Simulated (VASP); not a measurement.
# Nd2Y2Cl (I4/mmm) in VASP: further runs

Runs on Nd2Y2Cl. Level: PBE. Tasks: relaxation of cell and atoms.

All numbers are computed with VASP 6.6.1; they aren't measurements. Logs are shortened: lines on timing, memory, paths and dates and some standing lists are left out, and cuts for length are marked.

### Step 1. The cell of the first run

The structure is tetragonal, space group I4/mmm (No. 139). Conventional cell: a = 4.760 Å, b = 4.760 Å, c = 11.246 Å, α = 90.00°, β = 90.00°, γ = 90.00°. Within 3.7 Å of Nd (site symmetry 4mm) lie 4 Y at 2.76 Å and 1 Nd at 2.81 Å and 4 Cl at 3.65 Å. Within 3.7 Å of Y (site symmetry -4m2) lie 4 Nd at 2.76 Å and 4 Y at 3.37 Å and 4 Cl at 3.68 Å. Cl (site symmetry 4/mmm) has 10 Nd at 3.65 to 4.22 Å and 8 Y at 3.68 Å and 4 Cl at 4.76 Å within 4.8 Å.

The cell was generated, and may not be a known phase.

### Step 2. Relaxation of cell and atoms, PBE

Contents of INCAR:

```
SYSTEM = Nd2Y2Cl
PREC     = Accurate       ! precision mode
ENCUT    = 500            ! plane-wave cutoff, eV
EDIFF    = 1E-7           ! SCF threshold, eV
ISMEAR   = 0              ! smearing method
SIGMA    = 0.2            ! smearing width, eV
LREAL    = .False.        ! projectors in reciprocal space
LASPH    = .True.         ! aspherical terms in the spheres
NELM     = 200            ! most SCF steps
ALGO     = Normal         ! electronic algorithm
ISIF     = 3              ! what is computed and relaxed
LWAVE    = .False.        ! write WAVECAR
LCHARG   = .False.        ! write CHGCAR
GGA      = PE             ! functional
IBRION   = 2              ! ionic algorithm
NSW      = 36             ! ionic steps
EDIFFG   = -0.08          ! ionic threshold
GGA_COMPAT= .False.      
NELMIN   = 4            
LMAXMIX  = 6              ! l up to which the mixer works
```

Contents of KPOINTS:

```
Automatic mesh
0
Gamma
  5 5 5
  0 0 0
```

Contents of POSCAR:

```
Nd2Y2Cl
1.0
   -2.3798888100      2.3798888100      5.6230034900
    2.3798888100     -2.3798888100      5.6230034900
    2.3798888100      2.3798888100     -5.6230034900
Nd Y Cl
2 2 1
Direct
    0.3750000000      0.3750000000      0.0000000000
    0.6250000000      0.6250000000      0.0000000000
    0.7500000000      0.2500000000      0.5000000000
    0.2500000000      0.7500000000      0.5000000000
    0.0000000000      0.0000000000      0.0000000000
```

Potentials or basis: VASP PAW PBE potentials, release 64 (Nd_3, Y_sv, Cl), 4f in core.

Started as:

```sh
cat potpaw_PBE.64/Nd_3/POTCAR potpaw_PBE.64/Y_sv/POTCAR potpaw_PBE.64/Cl/POTCAR > POTCAR
mpirun -np 1 vasp_std > vasp.out
```

OUTCAR:

```text
SYSTEM = Nd2Y2Cl
   PREC = Accurate
   ENCUT = 500
   EDIFF = 1E-7
   ISMEAR = 0
   LREAL = .False.
   LASPH = .True.
   NELM = 200
   ISIF = 3
   GGA = PE
   IBRION = 2
   NSW = 36
   EDIFFG = -0.08
   NELMIN = 4

 ion  position               nearest neighbor table
   1  0.375  0.375  0.000-   3 2.76   4 2.76   4 2.76   3 2.76   2 2.81
   2  0.625  0.625  0.000-   4 2.76   3 2.76   3 2.76   4 2.76   1 2.81
   3  0.750  0.250  0.500-   1 2.76   2 2.76   1 2.76   2 2.76   4 3.37   4 3.37   4 3.37   4 3.37

   4  0.250  0.750  0.500-   1 2.76   2 2.76   1 2.76   2 2.76   3 3.37   3 3.37   3 3.37   3 3.37

   5  0.000  0.000  0.000-

  LATTYP: Found a body centered tetragonal cell.
 ALAT       =     4.7597776200
 C/A-ratio  =     2.3627168910

  Lattice vectors:

 A1 = (  -2.3798888100,   2.3798888100,   5.6230034900)
 A2 = (   2.3798888100,  -2.3798888100,   5.6230034900)
 A3 = (   2.3798888100,   2.3798888100,  -5.6230034900)

Analysis of symmetry for initial positions (statically):
=====================================================================
 Subroutine PRICEL returns:
 Original cell was already a primitive cell.

 Routine SETGRP: Setting up the symmetry group for a
 body centered tetragonal supercell.

 Subroutine GETGRP returns: Found 16 space group operations
 (whereof 16 operations were pure point group operations)
 out of a pool of 16 trial point group operations.

The static configuration has the point symmetry D_4h.

Analysis of symmetry for dynamics (positions and initial velocities):
=====================================================================
 Subroutine PRICEL returns:
 Original cell was already a primitive cell.

 Routine SETGRP: Setting up the symmetry group for a
 body centered tetragonal supercell.

 Subroutine GETGRP returns: Found 16 space group operations
 (whereof 16 operations were pure point group operations)
 out of a pool of 16 trial point group operations.

The dynamic configuration has the point symmetry D_4h.

 Subroutine INISYM returns: Found 16 space group operations
 (whereof 16 operations are pure point group operations),
 and found     1 'primitive' translations

----------------------------------------------------------------------------------------

                                     Primitive cell

  volume of cell :     127.3919

  direct lattice vectors                    reciprocal lattice vectors
    -2.379888810  2.379888810  5.623003490     0.000000000  0.210093849  0.088920450
     2.379888810 -2.379888810  5.623003490     0.210093849  0.000000000  0.088920450
[... 67 lines left out ...]
   number of dos      NEDOS =    301   number of ions     NIONS =      5
   total plane-waves  NPLWV = 110592
   dimension x,y,z NGX =    48 NGY =   48 NGZ =   48
   dimension x,y,z NGXF=    96 NGYF=   96 NGZF=   96
   ions per type =               2   2   1
   NGX,Y,Z   is equivalent  to a cutoff of  12.18, 12.18, 12.18 a.u.
   NGXF,Y,Z  is equivalent  to a cutoff of  24.35, 24.35, 24.35 a.u.
 SYSTEM =  Nd2Y2Cl
   PREC   = accura    normal or accurate (medium, high low for compatibility)
   ISTART =      0    job   : 0-new  1-cont  2-samecut
   ICHARG =      2    charge: 1-file 2-atom 10-const
   ISPIN  =      1    spin polarized calculation?
   LNONCOLLINEAR =      F non collinear calculations
   LSORBIT =      F    spin-orbit coupling
   LASPH  =      T    aspherical Exc in radial PAW
   ENCUT  =  500.0 eV  36.75 Ry    6.06 a.u.  11.95 11.95 11.95*2*pi/ulx,y,z
   NELM   =    200;   NELMIN=  4; NELMDL= -5     # of ELM steps
   EDIFF  = 0.1E-06   stopping-criterion for ELM
   LREAL  =      F    real-space projection
   EDIFFG = -.8E-01   stopping-criterion for IOM
   NSW    =     36    number of steps for IOM
   IBRION =      2    ionic relax: 0-MD 1-quasi-New 2-CG
   NFREE  =      1    steps in history (QN), initial steepest desc. (CG)
   ISIF   =      3    stress and relaxation
   ISYM   =      2    0-nonsym 1-usesym 2-fastsym
   POTIM  = 0.5000    time-step for ionic-motion
   TEBEG  =    0.0;   TEEND  =   0.0 temperature during run
   PSTRESS=    0.0 pullay stress
   NELECT =      51.0000    total number of electrons
   NUPDOWN=      -1.0000    fix difference up-down
   EMIN   =  10.00;   EMAX   =-10.00  energy-range for DOS
   EFERMI =   0.00;   METHOD = LEGACY
   ISMEAR =     0;   SIGMA  =   0.20  broadening in eV -4-tet -1-fermi 0-gaus
   EFERMI_NEDOS =   21; number of points for ismear=-14 and -15
   IALGO  =     38    algorithm
   IMIX   =      4    mixing-type and parameters
     AMIX     =   0.40;   BMIX     =  1.00
     AMIX_MAG =   1.60;   BMIX_MAG =  1.00
  volume/ion in A,a.u.               =      25.48       171.94
  Fermi-wavevector in a.u.,A,eV,Ry     =   1.206566  2.280079 19.807374  1.455801
  Thomas-Fermi vector in A             =   2.342229
   LORBIT       =      0    0 simple, 1 ext, 2 COOP (PROOUT), +10 PAW based schemes
   GGA     = PE    functional components
   LHFCALC =     F    Hartree Fock is set to
   AEXX    =    0.0000 exact exchange contribution
   IVDW    =     0    specifies the selected vdW correction
   LEPSILON=     F    determine dielectric tensor
   LRPA    =     F    only Hartree local field effects (RPA)
 conjugate gradient relaxation of ions
 non-spin polarized calculation
 Gauss-broadening in eV      SIGMA  =   0.20
  energy-cutoff  :      500.00
  volume of cell :      127.39
 maximum number of plane-waves:      3257
   NGX = 23   NGY = 23   NGZ = 23

--------------------------------------- Ionic step        1  -------------------------------------------

 number of electron      51.0000000 magnetization

 Free energy of the ion-electron system (eV)
  ---------------------------------------------------
  ext. energy  EPLUGINS =         0.00000000
  ---------------------------------------------------
  free energy    TOTEN  =       -17.24365003 eV

  energy without entropy =      -17.07602512  energy(sigma->0) =      -17.15983757

 E-fermi :   4.5605     XC(G=0): -10.2070

 val. band max:        4.5588804735   @ k =   0.4000   0.2000   0.0000
 cond. band min:       4.6317760606   @ k =  -0.2000   0.2000   0.2000
 fundamental gap:      0.0728955871
 Fermi energy:         4.5605107035
[... 1306 lines left out ...]
     29       4.1945      0.15248
     30       4.5390      0.00011

[... ionic steps 4 to 16 ...]

--------------------------------------- Ionic step       17  -------------------------------------------

 number of electron      51.0000018 magnetization

------------------------ aborting loop because EDIFF is reached ----------------------------------------
[... 73 lines left out ...]
--------------------------------------- Ionic step       19  -------------------------------------------

 number of electron      51.0000005 magnetization

 Free energy of the ion-electron system (eV)
  ---------------------------------------------------
  ext. energy  EPLUGINS =         0.00000000
  ---------------------------------------------------
  free energy    TOTEN  =       -23.79581672 eV

  energy without entropy =      -23.65415572  energy(sigma->0) =      -23.72498622

 E-fermi :   3.1624     XC(G=0):  -9.0958

 val. band max:        3.1534546448   @ k =  -0.4000   0.2000   0.0000
 cond. band min:       3.1976595350   @ k =   0.2000  -0.0000   0.0000
 fundamental gap:      0.0442048902
 Fermi energy:         3.1624223706
[... 624 lines left out ...]
  FREE ENERGIE OF THE ION-ELECTRON SYSTEM (eV)
  ---------------------------------------------------
  free  energy   TOTEN  =       -23.7958167219 eV

  energy  without entropy=      -23.6541557179  energy(sigma->0) =      -23.72498622

 reached required accuracy - stopping structural energy minimisation
```

OSZICAR:

```text
N       E                     dE             d eps       ncg     rms          rms(c)
DAV:   1     0.391409045984E+03    0.39141E+03   -0.24689E+04  1080   0.157E+03
DAV:   2     0.151812726112E+02   -0.37623E+03   -0.36906E+03  1182   0.400E+02
DAV:   3    -0.168301192584E+02   -0.32011E+02   -0.31195E+02  1760   0.800E+01
[... 283 lines left out ...]
DAV:   9    -0.237958157316E+02    0.34190E-06   -0.50063E-05  1630   0.252E-02    0.799E-03
DAV:  10    -0.237958166836E+02   -0.95205E-06   -0.31577E-06  1604   0.679E-03    0.331E-03
DAV:  11    -0.237958158308E+02    0.85277E-06   -0.43157E-07  1020   0.338E-03    0.244E-03
DAV:  12    -0.237958166463E+02   -0.81546E-06   -0.13037E-07   858   0.232E-03    0.397E-04
DAV:  13    -0.237958167219E+02   -0.75584E-07   -0.17361E-08   702   0.749E-04
  19 F= -.23795817E+02 E0= -.23724986E+02  d E =-.205083E-01
```

CONTCAR:

```text
Nd2Y2Cl
   1.00000000000000
    -2.1201334391826245    2.1201334391826245    9.4307265246115044
     2.1201334391826245   -2.1201334391826245    9.4307265246115044
     2.1201334391826245    2.1201334391826245   -9.4307265246115044
  Nd              Y               Cl
     2     2     1
Direct
     0.4028152261159720    0.4028152261159720    0.0000000000000000
     0.5971847738840282    0.5971847738840282    0.0000000000000000
     0.7500000000000000    0.2500000000000000    0.5000000000000000
     0.2500000000000000    0.7500000000000000    0.5000000000000000
     0.0000000000000000    0.0000000000000000    0.0000000000000000

  0.00000000E+00  0.00000000E+00  0.00000000E+00
  0.00000000E+00  0.00000000E+00  0.00000000E+00
  0.00000000E+00  0.00000000E+00  0.00000000E+00
  0.00000000E+00  0.00000000E+00  0.00000000E+00
  0.00000000E+00  0.00000000E+00  0.00000000E+00
```

Run time: 23 min. Hardware: 1 thread of Intel Xeon 6975P-C (Granite Rapids), shared host; peak memory 0.43 GiB.

What came out:

```
Free energy                           : -23.7958 eV
Relaxed volume                        : 33.91 Å³/atom
Relaxed cell                          : a = 9.896 Å, b = 9.896 Å, c = 9.896 Å, α = 155.26°, β = 155.26°, γ = 35.27°
Space group after relaxing (to 0.1 Å) : I4/mmm (No. 139)
Energy gained by relaxing             : 1310.4 meV/atom
Ionic steps                           : 19
Pressure after relaxing               : 0.0 GPa
Largest force after relaxing          : 0.028 eV/Å
Band gap on the k mesh                : zero (an odd number of electrons rules out a gap without spin polarisation)
```

Forces on the atoms (eV/Å):
```
Nd   0.000  0.000 -0.028
Nd   0.000  0.000  0.028
Y    0.000  0.000  0.000
Y    0.000  0.000  0.000
Cl   0.000  0.000  0.000
```

Step by step:
```tsv
step	energy change (eV)	largest force (eV/Å)	pressure (GPa)	volume (Å³)
1	0.0000	1.9627	14.75	127.39
2	-2.4266	1.2540	2.34	175.73
3	-2.6631	1.0140	0.24	195.23
4	-2.6857	0.9142	-0.43	203.24
5	-2.9859	1.0309	-0.72	203.45
6	-4.1175	0.6635	-1.60	202.04
7	-5.2588	2.1962	-2.37	191.09
8	-5.2607	1.7819	-2.47	193.55
9	-5.4246	1.7544	-2.50	190.02
10	-5.5563	1.7923	-2.33	184.44
11	-5.5681	1.8223	-2.21	182.56
12	-5.7131	1.7449	-1.79	178.73
13	-6.0419	1.4902	-0.07	167.57
14	-5.9975	0.2799	5.63	146.65
15	-6.1532	1.1243	2.08	158.04
16	-6.3457	0.7666	1.71	160.07
17	-6.5229	0.0002	1.22	163.73
18	-6.5317	0.1680	1.14	164.71
19	-6.5522	0.0279	-0.01	169.56
```

Final structure:
```
Nd Y Cl
1.0
    -2.12013    2.12013    9.43073
     2.12013   -2.12013    9.43073
     2.12013    2.12013   -9.43073
Nd Y Cl
2 2 1
Cartesian
  0.0000 0.0000 7.5977
  0.0000 0.0000 11.2638
  0.0000 2.1201 4.7154
  2.1201 0.0000 4.7154
  0.0000 0.0000 0.0000
```

Caveat: the volume moved by over 15 % at a fixed basis, so the end points are rough; the highest band is partly filled, so the run has too few bands; spin-orbit coupling is left out, which moves the levels of the heavy elements; the 4f electrons are frozen in the core, so they carry no moment and show no levels; the run has no spin polarisation. With open d or f shells a metallic result of PBE can be an artefact of self-interaction; +U or a hybrid may open a gap.

### Step 3. Relaxation of cell and atoms, PBE

This run uses another cell than the first one, of 25.91 Å³/atom.

Contents of INCAR:

```
SYSTEM = Nd2Y2Cl
PREC = Accurate
ENCUT = 500
EDIFF = 1E-7
ISMEAR = 0
SIGMA = 0.2
LREAL = .FALSE.
LASPH = .TRUE.
NELM = 200
ALGO = Normal
ISIF = 3
LWAVE = .FALSE.
LCHARG = .FALSE.
GGA = PE
IBRION = 2
NSW = 36
EDIFFG = -0.08
GGA_COMPAT = .FALSE.
NELMIN = 4
LMAXMIX = 6
```

Contents of KPOINTS:

```
regular mesh
0
G
  5 5 5
  0 0 0
```

Contents of POSCAR:

```
Nd2Y2Cl
1.0
   -2.3821934000      2.3821934000      5.7071100100
    2.3821934000     -2.3821934000      5.7071100100
    2.3821934000      2.3821934000     -5.7071100100
Nd Y Cl
2 2 1
Direct
    0.7500000000      0.2500000000      0.5000000000
    0.2500000000      0.7500000000      0.5000000000
    0.3750000000      0.3750000000      0.0000000000
    0.6250000000      0.6250000000      0.0000000000
    0.0000000000      0.0000000000      0.0000000000
```

Potentials or basis: VASP PAW PBE potentials, release 64 (Nd_3, Y_sv, Cl), 4f in core.

Started as:

```sh
cat potpaw_PBE.64/Nd_3/POTCAR potpaw_PBE.64/Y_sv/POTCAR potpaw_PBE.64/Cl/POTCAR > POTCAR
mpirun -np 1 vasp_std > vasp.out
```

Run time: 17 min. Hardware: 1 thread of Intel Xeon 6975P-C (Granite Rapids), shared host; peak memory 0.41 GiB.

The run converged. Its results:

| Quantity | Value |
| --- | --- |
| Free energy | -23.1599 eV |
| Relaxed volume | 34.75 Å³/atom |
| Relaxed cell | a = 9.782 Å, b = 9.782 Å, c = 9.782 Å, α = 154.46°, β = 154.46°, γ = 36.43° |
| Space group after relaxing (to 0.1 Å) | I4/mmm (No. 139) |
| Energy gained by relaxing | 1208.3 meV/atom |
| Ionic steps | 21 |
| Pressure after relaxing | -0.1 GPa |
| Largest force after relaxing | 0.060 eV/Å |

Forces in eV/Å, atoms in the order of the input:
```
Nd   0.000  0.000  0.000
Nd   0.000  0.000  0.000
Y    0.000  0.000  0.060
Y    0.000  0.000 -0.060
Cl   0.000  0.000  0.000
```

Stress tensor (GPa, compression positive):
```
-0.18  0.00  0.00
 0.00 -0.18  0.00
 0.00  0.00  0.14
```

Step by step:
```csv
step,energy change (eV),largest force (eV/Å),pressure (GPa),volume (Å³)
1,0.0000,1.6070,13.95,129.55
2,-2.4277,0.6557,3.03,176.61
3,-2.7335,0.3676,0.49,201.29
4,-2.7546,0.2860,-0.14,209.75
5,-3.0212,0.6515,-0.41,211.80
6,-4.0535,0.9968,-1.47,215.03
7,-5.5450,0.1955,-3.87,209.76
8,-5.4608,0.0173,-3.50,211.81
9,-5.5088,0.0720,-3.66,211.05
10,-5.6565,0.1605,-3.54,204.73
11,-5.7161,0.2198,-3.38,199.73
12,-5.7248,0.2426,-3.28,197.59
13,-5.8832,0.1026,-2.35,189.74
14,-6.0144,0.1541,-0.56,177.59
15,-6.0218,0.2421,0.08,173.97
16,-6.0218,0.2308,0.00,174.43
17,-6.0251,0.2188,-0.03,174.47
18,-6.0329,0.1795,-0.09,174.60
19,-6.0375,0.0826,-0.19,174.83
20,-6.0378,0.1052,-0.17,174.78
21,-6.0414,0.0596,-0.07,173.73
```

Final structure:
```yaml
crystal:
  lattice:
    - [-2.16202, 2.16202, 9.29179]
    - [2.16202, -2.16202, 9.29179]
    - [2.16202, 2.16202, -9.29179]
  atoms:
    - { symbol: Nd, position: [0.75000, 0.25000, 0.50000] }
    - { symbol: Nd, position: [0.25000, 0.75000, 0.50000] }
    - { symbol: Y, position: [0.40158, 0.40158, 0.00000] }
    - { symbol: Y, position: [0.59842, 0.59842, 0.00000] }
    - { symbol: Cl, position: [0.00000, 0.00000, 0.00000] }
```

Levels at points of the mesh, in eV from the Fermi level:
| k point | band 21 | band 22 | band 23 | band 24 | band 25 | band 26 | band 27 | band 28 | band 29 | band 30 |
| --- | --- | --- | --- | --- | --- | --- | --- | --- | --- | --- |
| (0.00, 0.00, 0.00) | -3.28 | -2.63 | -1.48 | -0.98 | -0.40 | -0.30 | -0.25 | -0.25 | -0.05 | -0.05 |

Caveat: the volume moved by over 15 % at a fixed basis, so the end points are rough; the highest band is partly filled, so the run has too few bands; spin-orbit coupling is left out, which moves the levels of the heavy elements; the 4f electrons are frozen in the core, so they carry no moment and show no levels; the run has no spin polarisation; the relaxation stopped at a loose force limit of 0.08 eV/Å, so its end isn't a converged minimum.

The gap in the log of VASP goes by the Fermi energy; the results here count the filled bands.